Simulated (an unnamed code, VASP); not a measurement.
SnO2: VASP beside the unnamed code

```
CELL_PARAMETERS angstrom
3.08991 0.00000 0.00000
-1.54495 2.67594 0.00000
0.00000 0.00000 22.42146
ATOMIC_POSITIONS crystal
Sn 0.00000 0.00000 0.25558
Sn 0.66667 0.83333 0.50135
O 0.33333 0.66667 0.31045
O 0.33333 0.66667 0.20070
O 0.33333 0.16667 0.55623
O 0.33333 0.16667 0.44648
```

Alike in both runs: task single point; functional PBE; dispersion D3(BJ); k mesh 9 × 9 × 1; occupations gaussian, width 0.05 eV; collinear spin.

|  | VASP | unnamed code |
| --- | --- | --- |
| version | VASP 6.6.1 | unnamed code |
| potentials or method | VASP PAW PBE potentials, release 64 (Sn_d, O) | scalar-relativistic, plane waves, PAW |
| plane-wave cutoff (eV) | 520 | 420 |
| valence electrons in the cell | 52 | 52 |

```tsv
	VASP	unnamed code	unnamed code less VASP
gap on the k mesh at the Fermi level (eV)	0.49	0.52	+0.031
rms of the force components (eV/Å)	0.040	0.016	-0.0238
net moment per atom (μB)	0.00	0.00	0.000
```

The unnamed code's warnings: seeded moment not kept, stability check not made.

Noted on VASP's run: three body term missing.

Time and hardware:

|  | VASP | unnamed code |
| --- | --- | --- |
| wall time | not given | 65 s |
| run on | 1 core | 1 thread |
| processor | Intel Xeon 8259CL | Arm Neoverse V1 |
| launch command | `mpirun -np 1 vasp_std > vasp.out` | `dft run input.yaml --threads 1 --pin off --max-ram 3072MiB --backend cpu --events-out ev --progress --plain --runs-dir out` |

Each time is that of a single run on a shared host, so it is rough. A run may also have computed things that aren't shown. The unnamed code was a development build.
